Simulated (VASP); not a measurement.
# WC (Fmmm) in VASP: relaxation of cell and atoms with PBE

Aim: the relaxation of cell and atoms of WC with PBE.

Everything below comes from runs of VASP 6.6.1. Logs are shortened: lines on timing, memory, paths and dates and some standing lists are left out, and cuts for length are marked.

### 1 The cell of the first run

Symmetry: Fmmm, No. 69, orthorhombic system. Conventional cell: a = 6.152 Å, b = 6.985 Å, c = 8.642 Å, α = 90.00°, β = 90.00°, γ = 90.00°. W (site symmetry 2) has 2 W at 1.75 Å and 2 C at 1.88 Å within 2.3 Å. C (site symmetry m) has 2 C at 1.63 to 2.16 Å and 2 W at 1.88 Å within 2.2 Å.

### 2 Relaxation of cell and atoms, PBE

INCAR reads:

```
ALGO = Normal ; EDIFF = 1E-6
EDIFFG = -0.04 ; ENCUT = 600
GGA = PE ; IBRION = 2
ISIF = 3 ; ISMEAR = 0
LASPH = True ; LCHARG = False
LREAL = False ; LWAVE = False
NELM = 100 ; NSW = 90
PREC = Accurate ; SIGMA = 0.1
```

KPOINTS reads:

```
k-points
0
Gamma
  4 4 4
```

POSCAR reads:

```
WC
1.0
    0.0000000000      3.4925890050      4.3211391570
    3.0759701608      0.0000000000      4.3211391570
    3.0759701608      3.4925890050      0.0000000000
W C
4 4
Direct
    0.1250000000      0.3750000000      0.1250000000
    0.6250000000      0.8750000000      0.6250000000
    0.3750000000      0.1250000000      0.3750000000
    0.8750000000      0.6250000000      0.8750000000
    0.2414196723      0.0085803277      0.9914196723
    0.0085803277      0.2414196723      0.7585803277
    0.9914196723      0.7585803277      0.2414196723
    0.7585803277      0.9914196723      0.0085803277
```

Potentials or basis: VASP PAW PBE potentials, release 64 (W_sv, C).

Run with:

```sh
> cat potpaw_PBE.64/W_sv/POTCAR potpaw_PBE.64/C/POTCAR > POTCAR
> mpirun -np 1 vasp_std > vasp.out
```

OUTCAR:

```text
EDIFF = 1E-6
   EDIFFG = -0.04
   ENCUT = 600
   GGA = PE
   IBRION = 2
   ISIF = 3
   ISMEAR = 0
   LASPH = True
   LREAL = False
   NELM = 100
   NSW = 90
   PREC = Accurate

 ion  position               nearest neighbor table
   1  0.125  0.375  0.125-   3 1.75   4 1.75   5 1.88   7 1.88   6 2.53   8 2.53   6 2.61   8 2.61
                             2 3.08   2 3.08
   2  0.625  0.875  0.625-   3 1.75   4 1.75   5 1.88   7 1.88   8 2.53   6 2.53   6 2.61   8 2.61
                             1 3.08   1 3.08
   3  0.375  0.125  0.375-   1 1.75   2 1.75   6 1.88   8 1.88   7 2.53   5 2.53   7 2.61   5 2.61
                             4 3.08   4 3.08
   4  0.875  0.625  0.875-   1 1.75   2 1.75   6 1.88   8 1.88   7 2.53   5 2.53   7 2.61   5 2.61
                             3 3.08   3 3.08
   5  0.241  0.009  0.991-   6 1.63   2 1.88   1 1.88   4 2.53   3 2.53   4 2.61   3 2.61
   6  0.009  0.241  0.759-   5 1.63   4 1.88   3 1.88   1 2.53   2 2.53   2 2.61   1 2.61
   7  0.991  0.759  0.241-   8 1.63   2 1.88   1 1.88   4 2.53   3 2.53   3 2.61   4 2.61
   8  0.759  0.991  0.009-   7 1.63   4 1.88   3 1.88   2 2.53   1 2.53   2 2.61   1 2.61

  LATTYP: Found a face centered orthorhombic cell.
 ALAT       =     6.1519403216
 B/A-ratio  =     1.1354430708
 C/A-ratio  =     1.4048052910

  Lattice vectors:

 A1 = (   0.0000000000,   3.4925890050,   4.3211391570)
 A2 = (   3.0759701608,   0.0000000000,   4.3211391570)
 A3 = (   3.0759701608,   3.4925890050,   0.0000000000)

Analysis of symmetry for initial positions (statically):
=====================================================================
 Subroutine PRICEL returns:
 Original cell was already a primitive cell.

 Routine SETGRP: Setting up the symmetry group for a
 face centered orthorhombic supercell.

 Subroutine GETGRP returns: Found  8 space group operations
 (whereof  8 operations were pure point group operations)
 out of a pool of  8 trial point group operations.

The static configuration has the point symmetry D_2h.

Analysis of symmetry for dynamics (positions and initial velocities):
=====================================================================
 Subroutine PRICEL returns:
 Original cell was already a primitive cell.

 Routine SETGRP: Setting up the symmetry group for a
 face centered orthorhombic supercell.

 Subroutine GETGRP returns: Found  8 space group operations
 (whereof  8 operations were pure point group operations)
 out of a pool of  8 trial point group operations.

The dynamic configuration has the point symmetry D_2h.

 Subroutine INISYM returns: Found  8 space group operations
 (whereof  8 operations are pure point group operations),
 and found     1 'primitive' translations

----------------------------------------------------------------------------------------

                                     Primitive cell

  volume of cell :      92.8449

  direct lattice vectors                    reciprocal lattice vectors
     0.000000000  3.492589005  4.321139157    -0.162550341  0.143160274  0.115710229
     3.075970161  0.000000000  4.321139157     0.162550341 -0.143160274  0.115710229
     3.075970161  3.492589005  0.000000000     0.162550341  0.143160274 -0.115710229

  length of vectors
     5.556115691  5.304133864  4.654005843     0.245573481  0.245573481  0.245573481

  position of ions in fractional coordinates (direct lattice)
     0.125000000  0.375000000  0.125000000
     0.625000000  0.875000000  0.625000000
     0.375000000  0.125000000  0.375000000
     0.875000000  0.625000000  0.875000000
     0.241419672  0.008580328  0.991419672
     0.008580328  0.241419672  0.758580328
     0.991419672  0.758580328  0.241419672
     0.758580328  0.991419672  0.008580328

  ion indices of the primitive-cell ions
   primitive index   ion index
                 1           1
                 2           2
                 3           3
                 4           4
                 5           5
                 6           6
                 7           7
                 8           8

----------------------------------------------------------------------------------------

 KPOINTS: k-points

Automatic generation of k-mesh.
 Grid dimensions read from file:
 generate k-points for:    4    4    4

 Generating k-lattice:

  Cartesian coordinates                     Fractional coordinates (reciprocal lattice)
    -0.040637585  0.035790069  0.028927557     0.250000000  0.000000000 -0.000000000
     0.040637585 -0.035790069  0.028927557     0.000000000  0.250000000  0.000000000
     0.040637585  0.035790069 -0.028927557    -0.000000000  0.000000000  0.250000000

  Length of vectors
     0.061393370  0.061393370  0.061393370

  Shift w.r.t. Gamma in fractional coordinates (k-lattice)
     0.000000000  0.000000000  0.000000000

 Subroutine IBZKPT returns following result:
 ===========================================

 Found     18 irreducible k-points:

 Following reciprocal coordinates:
            Coordinates               Weight
  0.000000  0.000000  0.000000      1.000000
  0.250000 -0.000000  0.000000      8.000000
  0.500000 -0.000000  0.000000      4.000000
  0.250000  0.250000  0.000000      2.000000
  0.500000  0.250000  0.000000      8.000000
 -0.250000  0.250000  0.000000      4.000000
[... 10 lines left out ...]
 -0.250000  0.250000  0.500000      2.000000
  0.000000  0.500000  0.500000      1.000000
   k-points           NKPTS =     18   k-points in BZ     NKDIM =     18   number of bands    NBANDS=     43
   number of dos      NEDOS =    301   number of ions     NIONS =      8
   total plane-waves  NPLWV =  80640
   dimension x,y,z NGX =    48 NGY =   42 NGZ =   40
   dimension x,y,z NGXF=    96 NGYF=   84 NGZF=   80
   ions per type =               4   4
   NGX,Y,Z   is equivalent  to a cutoff of  14.36, 13.16, 14.29 a.u.
   NGXF,Y,Z  is equivalent  to a cutoff of  28.72, 26.33, 28.58 a.u.
 SYSTEM =  unknown system
   PREC   = accura    normal or accurate (medium, high low for compatibility)
   ISTART =      0    job   : 0-new  1-cont  2-samecut
   ICHARG =      2    charge: 1-file 2-atom 10-const
   ISPIN  =      1    spin polarized calculation?
   LNONCOLLINEAR =      F non collinear calculations
   LSORBIT =      F    spin-orbit coupling
   LASPH  =      T    aspherical Exc in radial PAW
   ENCUT  =  600.0 eV  44.10 Ry    6.64 a.u.  11.10 10.59  9.30*2*pi/ulx,y,z
   NELM   =    100;   NELMIN=  2; NELMDL= -5     # of ELM steps
   EDIFF  = 0.1E-05   stopping-criterion for ELM
   LREAL  =      F    real-space projection
   EDIFFG = -.4E-01   stopping-criterion for IOM
   NSW    =     90    number of steps for IOM
   IBRION =      2    ionic relax: 0-MD 1-quasi-New 2-CG
   NFREE  =      1    steps in history (QN), initial steepest desc. (CG)
   ISIF   =      3    stress and relaxation
   ISYM   =      2    0-nonsym 1-usesym 2-fastsym
   POTIM  = 0.5000    time-step for ionic-motion
   TEBEG  =    0.0;   TEEND  =   0.0 temperature during run
   PSTRESS=    0.0 pullay stress
   NELECT =      72.0000    total number of electrons
   NUPDOWN=      -1.0000    fix difference up-down
   EMIN   =  10.00;   EMAX   =-10.00  energy-range for DOS
   EFERMI =   0.00;   METHOD = LEGACY
   ISMEAR =     0;   SIGMA  =   0.10  broadening in eV -4-tet -1-fermi 0-gaus
   EFERMI_NEDOS =   21; number of points for ismear=-14 and -15
   IALGO  =     38    algorithm
   IMIX   =      4    mixing-type and parameters
     AMIX     =   0.40;   BMIX     =  1.00
     AMIX_MAG =   1.60;   BMIX_MAG =  1.00
  volume/ion in A,a.u.               =      11.61        78.32
  Fermi-wavevector in a.u.,A,eV,Ry     =   1.504064  2.842269 30.779224  2.262209
  Thomas-Fermi vector in A             =   2.615093
   LORBIT       =      0    0 simple, 1 ext, 2 COOP (PROOUT), +10 PAW based schemes
   GGA     = PE    functional components
   LHFCALC =     F    Hartree Fock is set to
   AEXX    =    0.0000 exact exchange contribution
   IVDW    =     0    specifies the selected vdW correction
   LEPSILON=     F    determine dielectric tensor
   LRPA    =     F    only Hartree local field effects (RPA)
 conjugate gradient relaxation of ions
 non-spin polarized calculation
 Gauss-broadening in eV      SIGMA  =   0.10
  energy-cutoff  :      600.00
  volume of cell :       92.84
 maximum number of plane-waves:      3129
 NGX is ok and might be reduce to    48
   NGX = 23   NGY = 21   NGZ = 19

--------------------------------------- Ionic step        1  -------------------------------------------

 number of electron      72.0000003 magnetization

 Free energy of the ion-electron system (eV)
  ---------------------------------------------------
  ext. energy  EPLUGINS =         0.00000000
  ---------------------------------------------------
  free energy    TOTEN  =       -20.46882672 eV

  energy without entropy =      -20.44974377  energy(sigma->0) =      -20.45928525

------------------------ aborting loop because EDIFF is reached ----------------------------------------

  FORCE on cell =-STRESS in cart. coord.  units (eV):
  Direction    XX          YY          ZZ          XY          YZ          ZX
  --------------------------------------------------------------------------------------
  -------------------------------------------------------------------------------------
  Total       69.4768864    335.7666882     31.3761541      0.0000000      0.0000000      0.0000000
  in kB     1198.9279403   5794.1580933    541.4426262      0.0000000      0.0000000      0.0000000
  external PRESSURE =    2511.5095533 kB  Pullay stress =       0.0000000 kB
[... 27 lines left out ...]
  energy  without entropy=      -20.4497437714  energy(sigma->0) =      -20.45928525

--------------------------------------- Ionic step        2  -------------------------------------------

 number of electron      72.0000034 magnetization

 E-fermi :  -1.3793     XC(G=0):  -5.6408

 val. band max:       -1.3867201829   @ k =   0.0000   0.0000   0.0000
 cond. band min:      -1.3714089765   @ k =   0.0000   0.5000   0.5000
 fundamental gap:      0.0153112065
 Fermi energy:        -1.3792653493

 k-point     1 :       0.0000    0.0000    0.0000
  band No.  band energies     occupation
      1     -77.7002      2.00000
      2     -77.4728      2.00000
      3     -77.1164      2.00000
      4     -76.1341      2.00000
      5     -41.8997      2.00000
      6     -41.8993      2.00000
[... 894 lines left out ...]
  FREE ENERGIE OF THE ION-ELECTRON SYSTEM (eV)
  ---------------------------------------------------
  free  energy   TOTEN  =       -54.6624736218 eV

  energy  without entropy=      -54.5777516897  energy(sigma->0) =      -54.62011266

 E-fermi :   1.7682     XC(G=0):  -8.7626

 val. band max:        1.7643298643   @ k =  -0.2500   0.2500   0.0000
 cond. band min:       1.7740391890   @ k =  -0.2500   0.2500   0.5000
 fundamental gap:      0.0097093246
 Fermi energy:         1.7681878727

 k-point     1 :       0.0000    0.0000    0.0000
  band No.  band energies     occupation
      1     -72.8708      2.00000
      2     -72.8672      2.00000
      3     -72.8641      2.00000
      4     -72.8615      2.00000
      5     -37.0865      2.00000
      6     -37.0802      2.00000
[... 817 lines left out ...]
     42       3.0624      0.00000
     43       3.1549      0.00000

[... ionic steps 4 to 55 ...]

--------------------------------------- Ionic step       56  -------------------------------------------

 number of electron      72.0000001 magnetization

------------------------ aborting loop because EDIFF is reached ----------------------------------------

  FORCE on cell =-STRESS in cart. coord.  units (eV):
  Direction    XX          YY          ZZ          XY          YZ          ZX
  --------------------------------------------------------------------------------------
  -------------------------------------------------------------------------------------
  Total        0.1361179      0.1155667      0.1524034      0.0000000      0.0000000      0.0000000
  in kB        1.6915184      1.4361323      1.8938963      0.0000000      0.0000000      0.0000000
  external PRESSURE =       1.6738490 kB  Pullay stress =       0.0000000 kB
[... 69 lines left out ...]
  energy  without entropy=      -75.9282660501  energy(sigma->0) =      -75.94670333

--------------------------------------- Ionic step       58  -------------------------------------------

 number of electron      72.0000001 magnetization

 Free energy of the ion-electron system (eV)
  ---------------------------------------------------
  ext. energy  EPLUGINS =         0.00000000
  ---------------------------------------------------
  free energy    TOTEN  =       -75.96559881 eV

  energy without entropy =      -75.92851268  energy(sigma->0) =      -75.94705575

 E-fermi :   5.4346     XC(G=0): -10.7814

 val. band max:        5.4040842910   @ k =  -0.2500   0.2500   0.2500
 cond. band min:       5.4386901790   @ k =   0.0000   0.2500   0.2500
 fundamental gap:      0.0346058880
 Fermi energy:         5.4346191597

 k-point     1 :       0.0000    0.0000    0.0000
  band No.  band energies     occupation
      1     -68.3488      2.00000
      2     -68.2277      2.00000
      3     -68.2161      2.00000
      4     -68.1299      2.00000
      5     -33.3454      2.00000
      6     -33.2750      2.00000
[... 852 lines left out ...]
  FREE ENERGIE OF THE ION-ELECTRON SYSTEM (eV)
  ---------------------------------------------------
  free  energy   TOTEN  =       -75.9655988149 eV

  energy  without entropy=      -75.9285126799  energy(sigma->0) =      -75.94705575

 reached required accuracy - stopping structural energy minimisation
```

Run time: 38 min. Hardware: 1 thread of Intel Xeon Platinum 8559C (Emerald Rapids), shared host; peak memory 0.32 GiB.

What came out:

| Property | Result |
| --- | --- |
| Free energy | -75.9656 eV |
| Relaxed volume | 16.13 Å³/atom |
| Relaxed cell | a = 7.084 Å, b = 5.339 Å, c = 5.928 Å, α = 77.72°, β = 47.43°, γ = 54.85° |
| Space group after relaxing (to 0.05 Å) | Fmmm (No. 69) |
| Energy gained by relaxing | 6937.1 meV/atom |
| Ionic steps | 58 |
| Pressure after relaxing | 0.1 GPa |
| Largest force after relaxing | 0.015 eV/Å |
| Band gap on the k mesh | zero (band 36 reaches 5.65 eV, above the bottom of band 37 at 5.30 eV) |

Forces in eV/Å, atoms in the order of the input:
```
W    0.000  0.015  0.000
W    0.000  0.015  0.000
W    0.000 -0.015  0.000
W    0.000 -0.015  0.000
C    0.000 -0.008 -0.008
C    0.000  0.008 -0.008
C    0.000 -0.008  0.008
C    0.000  0.008  0.008
```

Stress tensor (GPa, compression positive):
```
 0.11  0.00  0.00
 0.00  0.23  0.00
 0.00  0.00 -0.01
```

Step by step:
```csv
step,energy change (eV),largest force (eV/Å),pressure (GPa),volume (Å³)
1,0.0000,8.5663,251.15,92.84
3,-34.1936,0.5507,-31.64,235.54
5,-47.6073,2.2779,-8.74,146.99
7,-47.6129,2.1898,-10.28,148.55
9,-50.3031,7.1976,35.21,113.80
11,-51.6605,5.5702,19.63,119.27
13,-52.0404,3.0164,23.57,117.39
15,-53.3940,0.6211,0.38,129.38
17,-53.5971,0.4380,-2.66,131.32
19,-54.0253,3.2807,-7.26,134.29
21,-54.2820,2.5584,-5.98,132.90
23,-54.6528,1.4586,2.49,126.39
25,-55.0185,1.0123,-1.36,128.57
27,-55.1009,0.4788,-0.28,127.75
29,-55.1572,0.3515,0.13,126.94
31,-55.1828,0.3234,0.00,126.86
33,-55.2080,0.4043,-0.30,127.00
35,-55.2644,1.3932,3.10,126.40
37,-55.2869,0.9477,1.88,126.55
39,-55.3148,1.0244,2.23,126.88
41,-55.3169,1.0821,2.38,126.96
43,-55.3947,0.3112,0.33,128.23
45,-55.4151,0.3660,-1.30,129.37
47,-55.4642,0.3111,-0.49,129.08
49,-55.4759,0.2747,-0.04,128.84
51,-55.4894,0.1013,0.69,128.37
53,-55.4927,0.1105,-0.07,128.97
55,-55.4955,0.0656,-0.21,129.13
57,-55.4963,0.0415,0.24,128.89
58,-55.4968,0.0147,0.11,129.05
```

Final structure:
```
W C
1.0
     0.00000    5.32997    4.66643
     2.59426    0.00000    4.66643
     2.59426    5.32997    0.00000
W C
4 4
Direct
  0.13457 0.36543 0.13457
  0.63457 0.86543 0.63457
  0.36543 0.13457 0.36543
  0.86543 0.63457 0.86543
  0.15074 0.00640 0.99360
  0.00640 0.15074 0.84926
  0.99360 0.84926 0.15074
  0.84926 0.99360 0.00640
```

Caveat: the k points lie up to 0.38 Å⁻¹ apart in the final cell; the volume moved by over 15 % at a fixed basis, so the end points are rough; spin-orbit coupling is left out, which moves the levels of the heavy elements.
